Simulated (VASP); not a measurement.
# Ni in VASP: notebook, part 2 of 2

VASP 6.6.1. The steps go on from the part before.

## (3) Single point, PBE, collinear spin, ferromagnetic start

This run uses another cell than the first one, of 20.54 Å³/atom, 1.880 times its volume.

The input, INCAR:

```
SYSTEM = Ni
PREC = Accurate ; ENCUT = 520
EDIFF = 1E-6 ; ISMEAR = 0
SIGMA = 0.1 ; LREAL = .False.
LASPH = .True. ; NELM = 150
ALGO = Fast ; ISIF = 2
LWAVE = .False. ; LCHARG = .False.
ISPIN = 2 ; MAGMOM = 2
LORBIT = 11 ; LMAXMIX = 4
GGA = PE ; NBANDS = 15
```

The input, KPOINTS:

```
regular mesh
0
Gamma
  8 8 8
  0 0 0
```

The input, POSCAR:

```
Ni
1.0
   -1.5388234271      1.5385510785      2.1685840146
    1.5388234271     -1.5385510785      2.1685840146
    1.5388234271      1.5385510785     -2.1685840146
Ni
1
Direct
    0.5000000000      0.5000000000      0.0000000000
```

Potentials or basis: VASP PAW PBE potentials, release 64 (Ni).

The run is started by

```sh
$ cat potpaw_PBE.64/Ni/POTCAR > POTCAR
$ mpirun -np 1 vasp_std > vasp.out
```

OUTCAR:

```text
SYSTEM = Ni
   PREC = Accurate
   ENCUT = 520
   EDIFF = 1E-6
   ISMEAR = 0
   LREAL = .False.
   LASPH = .True.
   NELM = 150
   ISIF = 2
   ISPIN = 2
   LORBIT = 11
   GGA = PE

 ion  position               nearest neighbor table
   1  0.500  0.500  0.000-

  LATTYP: Found a body centered orthorhombic cell.
 ALAT       =     3.0771021570
 B/A-ratio  =     1.0001770163
 C/A-ratio  =     1.4094975753

  Lattice vectors:

 A1 = (   1.5388234271,  -1.5385510785,  -2.1685840146)
 A2 = (  -1.5388234271,   1.5385510785,  -2.1685840146)
 A3 = (   1.5388234271,   1.5385510785,   2.1685840146)

Analysis of symmetry for initial positions (statically):
=====================================================================
 Subroutine PRICEL returns:
 Original cell was already a primitive cell.

 Routine SETGRP: Setting up the symmetry group for a
 body centered orthorhombic supercell.

 Subroutine GETGRP returns: Found  8 space group operations
 (whereof  8 operations were pure point group operations)
 out of a pool of  8 trial point group operations.

The static configuration has the point symmetry D_2h.

Analysis of symmetry for dynamics (positions and initial velocities):
=====================================================================
 Subroutine PRICEL returns:
 Original cell was already a primitive cell.

 Routine SETGRP: Setting up the symmetry group for a
 body centered orthorhombic supercell.

 Subroutine GETGRP returns: Found  8 space group operations
 (whereof  8 operations were pure point group operations)
 out of a pool of  8 trial point group operations.

The dynamic configuration has the point symmetry D_2h.

Analysis of structural, dynamic, and magnetic symmetry:
=====================================================================
 Subroutine PRICEL returns:
 Original cell was already a primitive cell.

 Routine SETGRP: Setting up the symmetry group for a
 body centered orthorhombic supercell.

 Subroutine GETGRP returns: Found  8 space group operations
 (whereof  8 operations were pure point group operations)
 out of a pool of  8 trial point group operations.

The overall configuration has the point symmetry D_2h.

 Subroutine INISYM returns: Found  8 space group operations
 (whereof  8 operations are pure point group operations),
 and found     1 'primitive' translations

----------------------------------------------------------------------------------------

                                     Primitive cell

  volume of cell :      20.5370

  direct lattice vectors                    reciprocal lattice vectors
    -1.538823427  1.538551079  2.168584015     0.000000000  0.324981086  0.230565197
     1.538823427 -1.538551079  2.168584015     0.324923569  0.000000000  0.230565197
     1.538823427  1.538551079 -2.168584015     0.324923569  0.324981086  0.000000000

  length of vectors
     3.072112236  3.072112236  3.072112236     0.398463318  0.398416410  0.459551990

  position of ions in fractional coordinates (direct lattice)
     0.500000000  0.500000000  0.000000000

  ion indices of the primitive-cell ions
   primitive index   ion index
                 1           1

----------------------------------------------------------------------------------------

 KPOINTS: regular mesh

Automatic generation of k-mesh.
 Grid dimensions read from file:
 generate k-points for:    8    8    8

 Generating k-lattice:

  Cartesian coordinates                     Fractional coordinates (reciprocal lattice)
[... 70 lines left out ...]
   PSTRESS=    0.0 pullay stress
   NELECT =      10.0000    total number of electrons
   NUPDOWN=      -1.0000    fix difference up-down
   EMIN   =  10.00;   EMAX   =-10.00  energy-range for DOS
   EFERMI =   0.00;   METHOD = LEGACY
   ISMEAR =     0;   SIGMA  =   0.10  broadening in eV -4-tet -1-fermi 0-gaus
   EFERMI_NEDOS =   21; number of points for ismear=-14 and -15
   IALGO  =     68    algorithm
   IMIX   =      4    mixing-type and parameters
     AMIX     =   0.40;   BMIX     =  1.00
     AMIX_MAG =   1.60;   BMIX_MAG =  1.00
  volume/ion in A,a.u.               =      20.54       138.59
  Fermi-wavevector in a.u.,A,eV,Ry     =   1.287941  2.433855 22.569223  1.658791
  Thomas-Fermi vector in A             =   2.419925
   LORBIT       =     11    0 simple, 1 ext, 2 COOP (PROOUT), +10 PAW based schemes
   GGA     = PE    functional components
   LHFCALC =     F    Hartree Fock is set to
   AEXX    =    0.0000 exact exchange contribution
   IVDW    =     0    specifies the selected vdW correction
   LEPSILON=     F    determine dielectric tensor
   LRPA    =     F    only Hartree local field effects (RPA)
 spin polarized calculation
 RMM-DIIS sequential band-by-band and
 Gauss-broadening in eV      SIGMA  =   0.10
  energy-cutoff  :      520.00
  volume of cell :       20.54
 maximum number of plane-waves:       568
   NGX = 11   NGY = 11   NGZ = 11

 number of electron      10.0000000 magnetization       2.0000000

 number of electron       9.9999989 magnetization       0.6884296

 Free energy of the ion-electron system (eV)
  ---------------------------------------------------
  ext. energy  EPLUGINS =         0.00000000
  ---------------------------------------------------
  free energy    TOTEN  =        -4.00818610 eV

  energy without entropy =       -3.98886563  energy(sigma->0) =       -3.99852586

 E-fermi :   2.9388     XC(G=0):  -9.9078

 val. band max:        2.9318476493   @ k =   0.3750  -0.2500   0.2500
 cond. band min:       2.9700934366   @ k =   0.5000   0.2500   0.1250
 fundamental gap:      0.0382457872
 Fermi energy:         2.9387897737

 spin component 1

 k-point     1 :       0.0000    0.0000    0.0000
  band No.  band energies     occupation
      1      -2.5550      1.00000
      2       1.4356      1.00000
      3       1.4361      1.00000
      4       1.4463      1.00000
      5       2.0042      1.00000
      6       2.0137      1.00000
      7      20.8247      0.00000
      8      20.8307      0.00000
      9      20.8366      0.00000
     10      21.2572      0.00000
     11      23.4785      0.00000
     12      23.4832      0.00000
     13      23.4837      0.00000
     14      26.2858      0.00000
[... 403 lines left out ...]
      4       1.8297      1.00000
      5       2.0708      1.00000
      6       4.9332      0.00000
      7       6.8886      0.00000
      8      10.9266      0.00000
      9      15.7953      0.00000
     10      18.0912      0.00000
     11      26.6545      0.00000
     12      27.0686      0.00000
     13      28.9051      0.00000
     14      30.3361      0.00000
     15      31.5343      0.00000

 [... further k-points ...]

 spin component 2

 k-point     1 :       0.0000    0.0000    0.0000
  band No.  band energies     occupation
      1      -2.6432      1.00000
      2       2.3143      1.00000
      3       2.3146      1.00000
      4       2.3217      1.00000
      5       2.5898      1.00000
      6       2.5968      1.00000
      7      20.8672      0.00000
      8      20.8718      0.00000
      9      20.8777      0.00000
     10      20.9652      0.00000
     11      23.4849      0.00000
     12      23.4859      0.00000
     13      23.4900      0.00000
     14      26.1314      0.00000
[... 403 lines left out ...]
      4       2.4744      1.00000
      5       2.9312      0.54258
      6       5.1464      0.00000
      7       7.0183      0.00000
      8      10.9641      0.00000
      9      15.8039      0.00000
     10      18.0290      0.00000
     11      26.6134      0.00000
     12      26.9680      0.00000
     13      28.8558      0.00000
     14      30.3097      0.00000
     15      31.4885      0.00000

 [... further k-points ...]
[... 5 lines left out ...]
  --------------------------------------------------------------------------------------
  -------------------------------------------------------------------------------------
  Total       -3.2912130     -3.2913405     -3.2862469      0.0000000      0.0000000      0.0000000
  in kB     -256.7613349   -256.7712828   -256.3739051      0.0000000      0.0000000      0.0000000
  external PRESSURE =    -256.6355076 kB  Pullay stress =       0.0000000 kB

 VOLUME and BASIS-vectors are now :
 -----------------------------------------------------------------------------
  energy-cutoff  :      520.00
  volume of cell :       20.54
      direct lattice vectors                 reciprocal lattice vectors
    -1.538823427  1.538551079  2.168584015     0.000000000  0.324981086  0.230565197
     1.538823427 -1.538551079  2.168584015     0.324923569  0.000000000  0.230565197
     1.538823427  1.538551079 -2.168584015     0.324923569  0.324981086  0.000000000

 POSITION                                       TOTAL-FORCE (eV/Angst)
 -----------------------------------------------------------------------------------
      0.00000      0.00000      2.16858         0.000000      0.000000      0.000000
 -----------------------------------------------------------------------------------
    total drift:                               -0.000000      0.000000      0.000000

  FREE ENERGIE OF THE ION-ELECTRON SYSTEM (eV)
  ---------------------------------------------------
  free  energy   TOTEN  =        -4.0081860962 eV

  energy  without entropy=       -3.9888656281  energy(sigma->0) =       -3.99852586

 total charge

# of ion       s       p       d       tot
------------------------------------------
    1        0.321   0.149   8.263   8.734

 magnetization (x)

# of ion       s       p       d       tot
------------------------------------------
    1       -0.010  -0.017   0.785   0.758
```

stdout:

```text
POSCAR found type information on POSCAR Ni
 POSCAR found :  1 types and       1 ions
 scaLAPACK will be used
 LDA part: xc-table for (Slater+PW92), standard interpolation
 POSCAR, INCAR and KPOINTS ok, starting setup
 FFT: planning ... GRIDC
 FFT: planning ... GRID_SOFT
 FFT: planning ... GRID
 WAVECAR not read
 entering main loop
WARNING in EDDRMM: call to ZHEGV failed, returncode =   8  4     14
WARNING in EDDRMM: call to ZHEGV failed, returncode =   8  4     14
```

Run time: 47 s. Hardware: 1 thread of AMD EPYC 7R13 (Zen 3), shared host; peak memory 0.14 GiB.

Results:

| Quantity | Value |
| --- | --- |
| Free energy | -4.0082 eV |
| Pressure | -25.7 GPa |
| Net moment | 0.69 μB per cell |
| Site moments | Ni +0.76 μB |
| Valence electrons inside the program's atomic spheres | Ni 8.73 |

Levels at points of the mesh, in eV from the Fermi level:
Spin up:
```csv
k point,band 3,band 4,band 5,band 6,band 7,band 8
"(0.00, 0.00, 0.00)",-1.50,-1.49,-0.93,-0.93,17.89,17.89
"(0.50, 0.00, 0.00)",-1.41,-0.75,-0.75,0.68,2.33,15.40
"(0.00, 0.50, 0.00)",-1.41,-0.75,-0.75,0.67,2.33,15.41
"(0.50, 0.50, 0.00)",-0.78,-0.77,-0.66,2.23,4.67,9.91
"(0.50, 0.50, 0.50)",-0.78,-0.78,-0.66,2.27,4.74,9.86
```
Spin down:
| k point | band 3 | band 4 | band 5 | band 6 | band 7 | band 8 |
| --- | --- | --- | --- | --- | --- | --- |
| (0.00, 0.00, 0.00) | -0.62 | -0.62 | -0.35 | -0.34 | 17.93 | 17.93 |
| (0.50, 0.00, 0.00) | -0.73 | 0.05 | 0.05 | 0.53 | 2.73 | 15.46 |
| (0.00, 0.50, 0.00) | -0.73 | 0.05 | 0.05 | 0.53 | 2.73 | 15.46 |
| (0.50, 0.50, 0.00) | -0.06 | 0.18 | 0.19 | 2.10 | 4.85 | 9.87 |
| (0.50, 0.50, 0.50) | -0.06 | 0.19 | 0.19 | 2.15 | 4.91 | 9.81 |

Caveat: the k points lie up to 0.36 Å⁻¹ apart.
